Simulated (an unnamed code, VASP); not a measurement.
**Hf3Ta2F: VASP beside the unnamed code**

INCAR

```
SYSTEM = Hf3Ta2F
PREC = Accurate
ENCUT = 600
EDIFF = 1E-6
ISMEAR = 0
SIGMA = 0.1
LREAL = .FALSE.
LASPH = .TRUE.
NELM = 200
ALGO = Normal
ISIF = 2
LWAVE = .FALSE.
LCHARG = .TRUE.
ISPIN = 2
MAGMOM = 0 0 0 1 1 0
LORBIT = 11
LMAXMIX = 4
GGA = PE
LELF = .TRUE.
LVHAR = .TRUE.
NBANDS = 42
GGA_COMPAT = .FALSE.
```

KPOINTS

```
regular mesh
0
G
  6 6 2
  0 0 0
```

POSCAR

```
Hf3Ta2F
1.0
    3.4709215900      0.0000000000      0.0000000000
   -1.7354607900      3.0059062700      0.0000000000
    0.0000000000      0.0000000000      8.9054055200
Hf Ta F
3 2 1
Direct
    0.3333333300      0.6666666700      0.2081069900
    0.0000000000      0.0000000000      0.5000000000
    0.6666666700      0.3333333300      0.7918930100
    0.3333333300      0.6666666700      0.6618250000
    0.6666666700      0.3333333300      0.3381750000
    0.0000000000      0.0000000000      0.0000000000
```

Input for the unnamed code:

```yaml
crystal:
  lattice:
    - [3.47092159, 0.0, 0.0]
    - [-1.73546079, 3.00590627, 0.0]
    - [0.0, 0.0, 8.90540552]
  atoms:
    - { symbol: Hf, position: [0.33333333, 0.66666667, 0.20810699] }
    - { symbol: Hf, position: [0.0, 0.0, 0.5] }
    - { symbol: Hf, position: [0.66666667, 0.33333333, 0.79189301] }
    - { symbol: Ta, position: [0.33333333, 0.66666667, 0.661825], spin: 1.0 }
    - { symbol: Ta, position: [0.66666667, 0.33333333, 0.338175], spin: 1.0 }
    - { symbol: F, position: [0.0, 0.0, 0.0] }
basis:
  ecutwfc: 420
kpoints:
  mp_grid: { grid: [6, 6, 2] }
hamiltonian:
  xc: pbe
scf:
  occupations: { method: gaussian, width: 0.1 }
  lower_state_search: "off"
output:
  forces: true
  stress: true
  eigenvalues: true
  populations: true
magnetization:
  spin_polarized: true
```

Change from the starting cell: species swapped into the NaNi2O3 type (P-3m1, No. 164).

Alike in both runs: task single point; functional PBE; k mesh 6 × 6 × 2; occupations gaussian, width 0.1 eV; collinear spin.

|  | VASP | unnamed code |
| --- | --- | --- |
| version | VASP 6.6.1 | unnamed code |
| potentials or method | VASP PAW PBE potentials, release 64 (Hf_pv, Ta_pv, F) | scalar-relativistic, plane waves, PAW |
| plane-wave cutoff (eV) | 600 | 420 |
| valence electrons in the cell | 59 | 111 |

```tsv
	VASP	unnamed code	unnamed code less VASP
gap on the k mesh at the Fermi level (eV)	none	none	-
rms of the force components (eV/Å)	3.410	3.424	+0.0138
net moment per atom (μB)	0.00	0.00	0.000
```

Atom by atom the forces differ by 0.017 eV/Å (rms over components). A gap of «none» marks a metal or a gap that the smearing closes. VASP's potentials hold 59 valence electrons a cell and the unnamed code's 111, so a difference there can come from the potentials and not from the codes. The unnamed code's warnings: seeded moment not kept.

Neither program's run includes spin-orbit coupling.

Cost of the runs:

|  | VASP | unnamed code |
| --- | --- | --- |
| wall time | not given | 32 s |
| run on | 1 core | 1 thread |
| processor | virtual AMD Turin | Arm Neoverse V1 |
| launch command | `mpirun -np 1 vasp_std > vasp.out` | `dft run input.yaml --threads 1 --pin off --max-ram 2560MiB --backend cpu --events-out ev --progress --plain --runs-dir out` |

Each time is that of a single run on a shared host, so it is rough. A time includes anything else that the run computed. The unnamed code was a development build. These times show the scale of the cost.
